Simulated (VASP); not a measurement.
A run of VASP 6.6.1 is set up as follows.

Contents of INCAR:

```
  PREC = Accurate
  ENCUT = 680
  EDIFF = 1E-6
  ISMEAR = -1
  SIGMA = 0.05
  LREAL = F
  LASPH = T
  NELM = 200
  ALGO = Normal
  ISIF = 2
  LWAVE = F
  LCHARG = F
  ISPIN = 2
  MAGMOM = 6 6 0 0
  LORBIT = 11
  NUPDOWN = 12.0
  LMAXMIX = 4
  GGA = PE
  NBANDS = 33
  GGA_COMPAT = F
```

Contents of KPOINTS:

```
Automatic mesh
0
Gamma
  7 7 4
```

The input POSCAR:

```
MnS
1.0
    3.9535769233      0.0000000000      0.0000000000
   -1.9767884617      3.4238980514      0.0000000000
    0.0000000000      0.0000000000      6.3425288600
Mn S
2 2
Direct
    0.6666666667      0.3333333333      0.4988446700
    0.3333333333      0.6666666667      0.9988446700
    0.3333333333      0.6666666667      0.6261543000
    0.6666666667      0.3333333333      0.1261543000
```

Potentials or basis: VASP PAW PBE potentials, release 64 (Mn_sv, S).

Run with:

```sh
$ cat potpaw_PBE.64/Mn_sv/POTCAR potpaw_PBE.64/S/POTCAR > POTCAR
$ mpirun -np 1 vasp_std > vasp.out
```

What does it give for the largest force?

0.303 eV/Å.

Predict the pressure.

13.4 GPa.

Stress tensor (GPa, compression positive):
```
12.61  0.00  0.00
 0.00 12.61  0.00
 0.00  0.00 14.88
```

Caveat: the cell stands under pressure; the total moment is fixed, so each spin has its own Fermi level and the state may be an excited one; the run started ferromagnetic, and an antiferromagnetic order may lie lower in energy.

Timing: the PBE single point behind this (4 atoms in its input) took 7.2 min of wall time on one MPI rank of AMD EPYC 7571. The host was shared with other jobs.
